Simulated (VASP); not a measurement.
# Ag (Fm-3m) in VASP: a series of runs

Runs on Ag. Level: PBEsol. Tasks: single point.

Everything below comes from runs of VASP 6.6.1. Logs are shortened: lines on timing, memory, paths and dates and some standing lists are left out, and cuts for length are marked.

## (1) The cell of the first run

The structure is cubic, space group Fm-3m (No. 225). Conventional cell: a = 3.409 Å, b = 3.409 Å, c = 3.409 Å, α = 90.00°, β = 90.00°, γ = 90.00°. Within 3.2 Å of Ag (site symmetry m-3m) lie 12 Ag at 2.41 Å.

## (2) Single point, PBEsol

File INCAR:

```
PREC     = Accurate       # precision mode
ENCUT    = 500            # plane-wave cutoff, eV
EDIFF    = 1E-6           # SCF threshold, eV
ISMEAR   = -1             # smearing method
SIGMA    = 0.08           # smearing width, eV
LREAL    = False          # projectors in reciprocal space
LASPH    = True           # aspherical terms in the spheres
NELM     = 120            # most SCF steps
ALGO     = Normal         # electronic algorithm
ISIF     = 2              # what is computed and relaxed
LWAVE    = False          # write WAVECAR
LCHARG   = True           # write CHGCAR
GGA      = PS             # functional
LELF     = True           # ELF
LVHAR    = True         
NBANDS   = 12             # bands
GGA_COMPAT= False
```

File KPOINTS:

```
Automatic mesh
0
Gamma
  19 19 19
```

File POSCAR:

```
Ag
1.0
    0.0000000000      1.7045683529      1.7045683529
    1.7045683529      0.0000000000      1.7045683529
    1.7045683529      1.7045683529      0.0000000000
Ag
1
Direct
    0.0000000000      0.0000000000      0.0000000000
```

Potentials or basis: VASP PAW PBE potentials, release 64 (Ag).

Command:

```console
$ cat potpaw_PBE.64/Ag/POTCAR > POTCAR
$ mpirun -np 1 vasp_std > vasp.out
```

OUTCAR:

```text
PREC = Accurate
   ENCUT = 500
   EDIFF = 1E-6
   ISMEAR = -1
   LREAL = False
   LASPH = True
   NELM = 120
   ISIF = 2
   GGA = PS

 ion  position               nearest neighbor table
   1  0.000  0.000  0.000-

  LATTYP: Found a face centered cubic cell.
 ALAT       =     3.4091367058

  Lattice vectors:

 A1 = (   0.0000000000,   1.7045683529,   1.7045683529)
 A2 = (   1.7045683529,   0.0000000000,   1.7045683529)
 A3 = (   1.7045683529,   1.7045683529,   0.0000000000)

Analysis of symmetry for initial positions (statically):
=====================================================================
 Subroutine PRICEL returns:
 Original cell was already a primitive cell.

 Routine SETGRP: Setting up the symmetry group for a
 face centered cubic supercell.

 Subroutine GETGRP returns: Found 48 space group operations
 (whereof 48 operations were pure point group operations)
 out of a pool of 48 trial point group operations.

The static configuration has the point symmetry O_h .

Analysis of symmetry for dynamics (positions and initial velocities):
=====================================================================
 Subroutine PRICEL returns:
 Original cell was already a primitive cell.

 Routine SETGRP: Setting up the symmetry group for a
 face centered cubic supercell.

 Subroutine GETGRP returns: Found 48 space group operations
 (whereof 48 operations were pure point group operations)
 out of a pool of 48 trial point group operations.

The dynamic configuration has the point symmetry O_h .

 Subroutine INISYM returns: Found 48 space group operations
 (whereof 48 operations are pure point group operations),
 and found     1 'primitive' translations

----------------------------------------------------------------------------------------

                                     Primitive cell

  volume of cell :       9.9054

  direct lattice vectors                    reciprocal lattice vectors
     0.000000000  1.704568353  1.704568353    -0.293329393  0.293329393  0.293329393
     1.704568353  0.000000000  1.704568353     0.293329393 -0.293329393  0.293329393
     1.704568353  1.704568353  0.000000000     0.293329393  0.293329393 -0.293329393

  length of vectors
     2.410623683  2.410623683  2.410623683     0.508061412  0.508061412  0.508061412

  position of ions in fractional coordinates (direct lattice)
     0.000000000  0.000000000  0.000000000

  ion indices of the primitive-cell ions
[... 75 lines left out ...]
   LREAL  =      F    real-space projection
   EDIFFG = 0.1E-04   stopping-criterion for IOM
   NSW    =      0    number of steps for IOM
   IBRION =     -1    ionic relax: 0-MD 1-quasi-New 2-CG
   NFREE  =      0    steps in history (QN), initial steepest desc. (CG)
   ISIF   =      2    stress and relaxation
   ISYM   =      2    0-nonsym 1-usesym 2-fastsym
   POTIM  = 0.5000    time-step for ionic-motion
   TEBEG  =    0.0;   TEEND  =   0.0 temperature during run
   PSTRESS=    0.0 pullay stress
   NELECT =      11.0000    total number of electrons
   NUPDOWN=      -1.0000    fix difference up-down
   EMIN   =  10.00;   EMAX   =-10.00  energy-range for DOS
   EFERMI =   0.00;   METHOD = LEGACY
   ISMEAR =    -1;   SIGMA  =   0.08  broadening in eV -4-tet -1-fermi 0-gaus
   EFERMI_NEDOS =   21; number of points for ismear=-14 and -15
   IALGO  =     38    algorithm
   IMIX   =      4    mixing-type and parameters
     AMIX     =   0.40;   BMIX     =  1.00
     AMIX_MAG =   1.60;   BMIX_MAG =  1.00
  volume/ion in A,a.u.               =       9.91        66.85
  Fermi-wavevector in a.u.,A,eV,Ry     =   1.695306  3.203663 39.103971  2.874061
  Thomas-Fermi vector in A             =   2.776373
   LORBIT       =      0    0 simple, 1 ext, 2 COOP (PROOUT), +10 PAW based schemes
   GGA     = PS    functional components
   LHFCALC =     F    Hartree Fock is set to
   AEXX    =    0.0000 exact exchange contribution
   IVDW    =     0    specifies the selected vdW correction
   LEPSILON=     F    determine dielectric tensor
   LRPA    =     F    only Hartree local field effects (RPA)
 non-spin polarized calculation
  energy-cutoff  :      500.00
  volume of cell :        9.91
 maximum number of plane-waves:       265
 NGX is ok and might be reduce to    18

 number of electron      10.9999997 magnetization

 Free energy of the ion-electron system (eV)
  ---------------------------------------------------
  ext. energy  EPLUGINS =         0.00000000
  ---------------------------------------------------
  free energy    TOTEN  =        -0.16329218 eV

  energy without entropy =       -0.15962549  energy(sigma->0) =       -0.16145884

 E-fermi :  19.2257     XC(G=0): -15.9487

 val. band max:       19.1949968199   @ k =  -0.3684   0.1579   0.0526
 cond. band min:      19.3679384535   @ k =  -0.3684   0.1579   0.0000
 fundamental gap:      0.1729416336
 Fermi energy:        19.2257161132

 k-point     1 :       0.0000    0.0000    0.0000
  band No.  band energies     occupation
      1       5.8317      2.00000
      2      10.7714      2.00000
      3      10.7714      2.00000
      4      10.7714      2.00000
      5      13.4281      2.00000
      6      13.4281      2.00000
      7      34.2388      0.00000
      8      41.2700      0.00000
      9      41.2700      0.00000
     10      41.2700      0.00000
     11      48.0943      0.00000
     12      53.2970      0.00000
[... 331 lines left out ...]
 k-point    24 :      -0.2632    0.0526    0.0000
  band No.  band energies     occupation
      1       7.8290      2.00000
      2      11.0502      2.00000
      3      11.2313      2.00000
      4      11.4682      2.00000
      5      13.5320      2.00000
      6      14.4911      2.00000
      7      32.9359      0.00000
      8      36.3104      0.00000
      9      43.9465      0.00000
     10      45.7861      0.00000
     11      47.1764      0.00000
     12      47.9743      0.00000

 [... further k-points ...]
[... 5 lines left out ...]
  --------------------------------------------------------------------------------------
  -------------------------------------------------------------------------------------
  Total       16.0450263     16.0450263     16.0450263      0.0000000      0.0000000     -0.0000000
  in kB     2595.2413734   2595.2413734   2595.2413734      0.0000000      0.0000000     -0.0000000
  external PRESSURE =    2595.2413734 kB  Pullay stress =       0.0000000 kB

 VOLUME and BASIS-vectors are now :
 -----------------------------------------------------------------------------
  energy-cutoff  :      500.00
  volume of cell :        9.91
      direct lattice vectors                 reciprocal lattice vectors
     0.000000000  1.704568353  1.704568353    -0.293329393  0.293329393  0.293329393
     1.704568353  0.000000000  1.704568353     0.293329393 -0.293329393  0.293329393
     1.704568353  1.704568353  0.000000000     0.293329393  0.293329393 -0.293329393

 POSITION                                       TOTAL-FORCE (eV/Angst)
 -----------------------------------------------------------------------------------
      0.00000      0.00000      0.00000         0.000000      0.000000      0.000000
 -----------------------------------------------------------------------------------
    total drift:                                0.000000     -0.000000     -0.000000

  FREE ENERGIE OF THE ION-ELECTRON SYSTEM (eV)
  ---------------------------------------------------
  free  energy   TOTEN  =        -0.1632921804 eV

  energy  without entropy=       -0.1596254938  energy(sigma->0) =       -0.16145884
```

OSZICAR:

```text
N       E                     dE             d eps       ncg     rms          rms(c)
DAV:   1     0.544806582405E+02    0.54481E+02   -0.55512E+03  5336   0.869E+02
DAV:   2     0.190719181930E+00   -0.54290E+02   -0.52032E+02  6252   0.219E+02
DAV:   3    -0.562872964339E+00   -0.75359E+00   -0.75334E+00  6392   0.251E+01
DAV:   4    -0.564363130595E+00   -0.14902E-02   -0.14901E-02  6272   0.120E+00
DAV:   5    -0.564368483470E+00   -0.53529E-05   -0.53534E-05  6436   0.621E-02    0.270E+01
DAV:   6    -0.264192933895E+00    0.30018E+00   -0.38015E-01  6352   0.644E+00    0.153E+01
DAV:   7    -0.169638974266E+00    0.94554E-01   -0.13058E-01  7740   0.362E+00    0.258E+00
DAV:   8    -0.163259884303E+00    0.63791E-02   -0.11228E-02  5704   0.120E+00    0.187E-01
DAV:   9    -0.163288213508E+00   -0.28329E-04   -0.54392E-05  6636   0.717E-02    0.240E-02
DAV:  10    -0.163292072024E+00   -0.38585E-05   -0.37839E-06  6380   0.140E-02    0.294E-03
DAV:  11    -0.163292180445E+00   -0.10842E-06   -0.67771E-08  4528   0.206E-03
   1 F= -.16329218E+00 E0= -.16145884E+00  d E =-.366669E-02
```

Run time: 28 s. Hardware: 1 thread of Intel Xeon (Emerald Rapids), shared host; peak memory 0.14 GiB.

What came out:

* Free energy: -0.1633 eV
* Pressure: 259.5 GPa
* Band gap on the k mesh: zero (an odd number of electrons rules out a gap without spin polarisation)

Caveat: the cell stands under pressure; the PAW data sets were made with another functional, which shifts forces and pressure a little.

## (3) Single point, PBEsol

This run uses another cell than the first one, of 16.65 Å³/atom.

File INCAR:

```
PREC = Accurate
ENCUT = 500
EDIFF = 1E-6
ISMEAR = -1
SIGMA = 0.08
LREAL = False
LASPH = True
NELM = 120
ALGO = Normal
ISIF = 2
LWAVE = False
LCHARG = True
GGA = PS
LELF = True
LVHAR = True
NBANDS = 12
GGA_COMPAT = False
```

File KPOINTS:

```
regular mesh
0
Gamma
  17 17 17
```

File POSCAR:

```
Ag
1.0
    0.0000000000      2.0266875271      2.0266875271
    2.0266875271      0.0000000000      2.0266875271
    2.0266875271      2.0266875271      0.0000000000
Ag
1
Direct
    0.0000000000      0.0000000000      0.0000000000
```

Potentials or basis: VASP PAW PBE potentials, release 64 (Ag).

Command:

```console
$ cat potpaw_PBE.64/Ag/POTCAR > POTCAR
$ mpirun -np 1 vasp_std > vasp.out
```

OUTCAR:

```text
PREC = Accurate
   ENCUT = 500
   EDIFF = 1E-6
   ISMEAR = -1
   LREAL = False
   LASPH = True
   NELM = 120
   ISIF = 2
   GGA = PS

 ion  position               nearest neighbor table
   1  0.000  0.000  0.000-

  LATTYP: Found a face centered cubic cell.
 ALAT       =     4.0533750542

  Lattice vectors:

 A1 = (   0.0000000000,   2.0266875271,   2.0266875271)
 A2 = (   2.0266875271,   0.0000000000,   2.0266875271)
[... 529 lines left out ...]
      2       3.5449      2.00000
      3       3.8726      2.00000
      4       3.9008      2.00000
      5       4.6556      2.00000
      6       4.8556      2.00000
      7      24.0187      0.00000
      8      25.3018      0.00000
      9      27.6346      0.00000
     10      29.4178      0.00000
     11      31.3468      0.00000
     12      33.8884      0.00000

 [... further k-points ...]
[... 5 lines left out ...]
  --------------------------------------------------------------------------------------
  -------------------------------------------------------------------------------------
  Total       -0.0186222     -0.0186222     -0.0186222     -0.0000000     -0.0000000     -0.0000000
  in kB       -1.7920557     -1.7920557     -1.7920557     -0.0000000     -0.0000000     -0.0000000
  external PRESSURE =      -1.7920557 kB  Pullay stress =       0.0000000 kB

 VOLUME and BASIS-vectors are now :
 -----------------------------------------------------------------------------
  energy-cutoff  :      500.00
  volume of cell :       16.65
      direct lattice vectors                 reciprocal lattice vectors
     0.000000000  2.026687527  2.026687527    -0.246707987  0.246707987  0.246707987
     2.026687527  0.000000000  2.026687527     0.246707987 -0.246707987  0.246707987
     2.026687527  2.026687527  0.000000000     0.246707987  0.246707987 -0.246707987

 POSITION                                       TOTAL-FORCE (eV/Angst)
 -----------------------------------------------------------------------------------
      0.00000      0.00000      0.00000         0.000000      0.000000      0.000000
 -----------------------------------------------------------------------------------
    total drift:                               -0.000000      0.000000      0.000000

  FREE ENERGIE OF THE ION-ELECTRON SYSTEM (eV)
  ---------------------------------------------------
  free  energy   TOTEN  =        -3.3094846946 eV

  energy  without entropy=       -3.3020481276  energy(sigma->0) =       -3.30576641
```

stdout:

```text
POSCAR found type information on POSCAR Ag
 POSCAR found :  1 types and       1 ions
 scaLAPACK will be used
 -----------------------------------------------------------------------------
|                                                                             |
|                                                                             |
|     You enforced a specific xc type in the INCAR file but a different       |
|     I HOPE YOU KNOW WHAT YOU ARE DOING!                                     |
|                                                                             |
 -----------------------------------------------------------------------------

 LDA part: xc-table for (Slater+PW92), standard interpolation
 POSCAR, INCAR and KPOINTS ok, starting setup
 FFT: planning ... GRIDC
 FFT: planning ... GRID_SOFT
 FFT: planning ... GRID
 WAVECAR not read
 entering main loop
```

Run time: 20 s. Hardware: 1 thread of Intel Xeon 8481C, shared host; peak memory 0.16 GiB.

Results:

- Free energy: -3.3095 eV
- Pressure: -0.2 GPa
- Band gap on the k mesh: zero (an odd number of electrons rules out a gap without spin polarisation)

Caveat: the PAW data sets were made with another functional, which shifts forces and pressure a little.

The gap in the log of VASP goes by the Fermi energy; the results here count the filled bands.